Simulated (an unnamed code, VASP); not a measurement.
One calculation of Zn, two programs

POSCAR

```
Zn
1.0
    0.0000000000      1.9515891866      1.9515891866
    1.9515891866      0.0000000000      1.9515891866
    1.9515891866      1.9515891866      0.0000000000
Zn
1
Direct
    0.0000000000      0.0000000000      0.0000000000
```

INCAR.step1

```
SYSTEM = Zn
  ALGO = Normal
  EDIFF = 1E-5
  ENCUT = 520
  GGA = PE
  ISIF = 2
  ISMEAR = -1
  LASPH = .True.
  LREAL = .False.
  LWAVE = .True.
  NBANDS = 12
  NELM = 100
  PREC = Accurate
  SIGMA = 0.05
```

File INCAR.step2:

```
SYSTEM = Zn
  AEXX = 0.25
  ALGO = Normal
  EDIFF = 1E-7
  ENCUT = 520
  GGA = PE
  ISIF = 2
  ISMEAR = -1
  ISTART = 1
  LASPH = .True.
  LCHARG = .True.
  LELF = .True.
  LHFCALC = .True.
  LREAL = .False.
  LVHAR = .True.
  LWAVE = .False.
  NBANDS = 12
  NELM = 100
  PREC = Accurate
  PRECFOCK = Normal
  SIGMA = 0.05
```

Contents of KPOINTS:

```
k-points
0
Gamma
  8 8 8
  0 0 0
```

Contents of input:

```
crystal:
  lattice:
    - [0.0, 1.9515891866, 1.9515891866]
    - [1.9515891866, 0.0, 1.9515891866]
    - [1.9515891866, 1.9515891866, 0.0]
  atoms:
    - { symbol: Zn, position: [0.0, 0.0, 0.0] }
hamiltonian:
  xc: pbe0
  pseudopotentials: { kind: paw }
kpoints:
  mp_grid: { grid: [8, 8, 8] }
scf:
  occupations: { method: fermi_dirac, width: 0.05 }
output:
  forces: true
  stress: true
  eigenvalues: true
```

Alike in both runs: task single point; functional PBE0; k mesh 8 × 8 × 8; occupations fermi-dirac, width 0.05 eV; no spin polarisation.

```csv
,VASP,unnamed code
version,VASP 6.6.1,unnamed code
potentials or method,"VASP PAW PBE potentials, release 64 (Zn)",unnamed-code PAW
plane-wave cutoff (eV),520,420
valence electrons in the cell,12,12
```

The unnamed code gave:

```
gap on the k mesh at the Fermi level (eV) : none
pressure (GPa)                            : 1.5
```

Problem. What did VASP give for the same quantities?

Solution. gap on the k mesh at the Fermi level (eV): none; pressure (GPa): 1.6.

A gap of «none» marks a metal or a gap that the smearing closes. With one functional, cell and mesh, what is left measures potentials, basis and numerics.

Time and hardware:

- unnamed code: 27 s of wall time on 1 NVIDIA H100 GPU, with 2 threads of an AMD EPYC 7R13 (Zen 3).

Each run was timed once on a host shared with other jobs, which can slow it. A run may also have computed things that aren't shown. The unnamed code was a development build. These times show the scale of the cost.
